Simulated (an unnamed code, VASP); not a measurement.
# One calculation of SnSe, two programs

```xyz
4
Lattice="4.2861 0.0000 0.0000 0.0000 4.2861 0.0000 0.0000 0.0000 10.9898" Properties=species:S:1:pos:R:3 pbc="T T T"
Sn    2.1430    0.0000    4.0816
Sn    0.0000    2.1430    6.9083
Se    2.1430    0.0000    6.9597
Se    0.0000    2.1430    4.2301
```

Alike in both runs: task single point; functional r2SCAN; k mesh 6 × 6 × 4; occupations gaussian, width 0.05 eV; no spin polarisation.

```csv
,VASP,unnamed code
version,VASP 6.6.1,unnamed code
potentials or method,"VASP PAW PBE potentials, release 64 (Sn_d, Se)","scalar-relativistic, plane waves, PAW"
plane-wave cutoff (eV),520,500
valence electrons in the cell,40,60
```

The unnamed code gave:

```
gap on the k mesh at the Fermi level (eV) : 1.29
least direct gap on the mesh (eV)         : 1.29
rms of the force components (eV/Å)        : 0.360
```

Problem. Which values does VASP return?

Solution. gap on the k mesh at the Fermi level (eV): 1.29; least direct gap on the mesh (eV): 1.29; rms of the force components (eV/Å): 0.358.

VASP's potentials were made for PBE, not for r2SCAN. Atom by atom the forces differ by 0.007 eV/Å (rms over components). VASP's potentials hold 40 valence electrons a cell and the unnamed code's 60, so a difference there can come from the potentials and not from the codes.

Cost of the runs:

- unnamed code: 22 s of wall time on 1 thread of an Intel Xeon Platinum 8488C (Sapphire Rapids), started by `dft run input.yaml --threads 1 --pin off --max-ram 2560MiB --backend cpu --events-out ev --progress --plain --runs-dir out`.

Each run was timed once on a host shared with other jobs, which can slow it. A run may also have computed things that aren't shown. The unnamed code was a development build. These times show the scale of the cost.
